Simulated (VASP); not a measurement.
A run of VASP 6.6.1:

File POSCAR:

```
WS2
1.0
    4.1938617013      0.0000000000      0.0000000000
    0.0000000000      4.1938617013      0.0000000000
    0.0000000000      0.0000000000      5.9526352685
W S
2 4
Direct
    0.0000000000      0.0000000000      0.0000000000
    0.5000000000      0.5000000000      0.5000000000
    0.0000000000      0.5000000000      0.2283448675
    0.0000000000      0.5000000000      0.7283448675
    0.5000000000      0.0000000000      0.2716551325
    0.5000000000      0.0000000000      0.7716551325
```

INCAR.step1

```
SYSTEM = WS2
ALGO = Normal
EDIFF = 1E-5
ENCUT = 550
GGA = PE
GGA_COMPAT = .FALSE.
ISMEAR = 0
ISPIN = 2
LASPH = .TRUE.
LCHARG = .FALSE.
LMAXMIX = 4
LREAL = .FALSE.
LWAVE = .TRUE.
MAGMOM = 1.4 1.4 0 0 0 0
NBANDS = 39
NELM = 200
PREC = Accurate
SIGMA = 0.1
```

The input INCAR.step2:

```
SYSTEM = WS2
ALGO = Normal
EDIFF = 1E-6
ENCUT = 550
GGA_COMPAT = .FALSE.
ISIF = 2
ISMEAR = 0
ISPIN = 2
ISTART = 1
LASPH = .TRUE.
LCHARG = .FALSE.
LMAXMIX = 4
LMIXTAU = .TRUE.
LORBIT = 11
LREAL = .FALSE.
LWAVE = .FALSE.
MAGMOM = 1.4 1.4 0 0 0 0
METAGGA = R2SCAN
NBANDS = 39
NELM = 200
PREC = Accurate
SIGMA = 0.1
```

KPOINTS

```
k-points
0
G
  4 4 4
  0 0 0
```

Potentials or basis: VASP PAW PBE potentials, release 64 (W_sv, S).

Run with:

```sh
$ cat potpaw_PBE.64/W_sv/POTCAR potpaw_PBE.64/S/POTCAR > POTCAR
$ cp INCAR.step1 INCAR
$ mpirun -np 1 vasp_std > vasp.out
$ cp INCAR.step2 INCAR
$ mpirun -np 1 vasp_std > vasp.out
```

Hardware: 1 thread of Oxide Virtual Turin-like Processor, with other jobs on the host.

Q: Estimate the wall time of this run.

A: Wall time 7.2 min on 1 thread of Oxide Virtual Turin-like Processor (shared host), peak memory 0.3 GiB. Counts: k points 18.
